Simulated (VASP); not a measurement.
A run of VASP 6.6.1 is set up as follows.

Contents of INCAR:

```
PREC     = Accurate       # precision mode
ENCUT    = 600            # plane-wave cutoff, eV
EDIFF    = 1E-6           # SCF threshold, eV
ISMEAR   = 0              # smearing method
SIGMA    = 0.1            # smearing width, eV
LREAL    = F              # projectors in reciprocal space
LASPH    = T              # aspherical terms in the spheres
NELM     = 80             # most SCF steps
ALGO     = Normal         # electronic algorithm
ISIF     = 3              # what is computed and relaxed
LWAVE    = F              # write WAVECAR
LCHARG   = F              # write CHGCAR
GGA      = PE             # functional
IBRION   = 2              # ionic algorithm
NSW      = 90             # ionic steps
EDIFFG   = -0.04          # ionic threshold
```

The input KPOINTS:

```
regular mesh
0
Gamma
  4 4 4
```

File POSCAR:

```
NdS5
1.0
    0.0000000000      4.0970519400      4.0970519400
    4.0970519400      0.0000000000      4.0970519400
    4.0970519400      4.0970519400      0.0000000000
Nd S
1 5
Direct
    0.0000000000      0.0000000000      0.0000000000
    0.2500000000      0.2500000000      0.2500000000
    0.6237722100      0.1286833600      0.6237722100
    0.6237722100      0.6237722100      0.1286833600
    0.6237722100      0.6237722100      0.6237722100
    0.1286833600      0.6237722100      0.6237722100
```

Potentials or basis: VASP PAW PBE potentials, release 64 (Nd, S).

Launch:

```sh
$ cat potpaw_PBE.64/Nd/POTCAR potpaw_PBE.64/S/POTCAR > POTCAR
$ mpirun -np 1 vasp_std > vasp.out
```

(1) What does it give for the relaxed volume?

(2) Predict the relaxed cell.

(3) Predict the space group after relaxing (to 0.05 Å).

Answers

(1) 17.36 Å³/atom.

(2) a = 5.281 Å, b = 5.281 Å, c = 5.281 Å, α = 60.00°, β = 60.00°, γ = 60.00°.

(3) F-43m (No. 216).

Caveat: the electronic state changed during the relaxation; the volume moved by over 15 % at a fixed basis, so the end points are rough; the run has no spin polarisation; without U or exact exchange the f levels are misplaced, which can close gaps and shift moments and volumes.

Time and hardware: the PBE cell relaxation behind this (6 atoms in its input) took 14 min on one MPI rank of Intel Xeon Platinum 8559C (Emerald Rapids). The host was shared with other jobs.
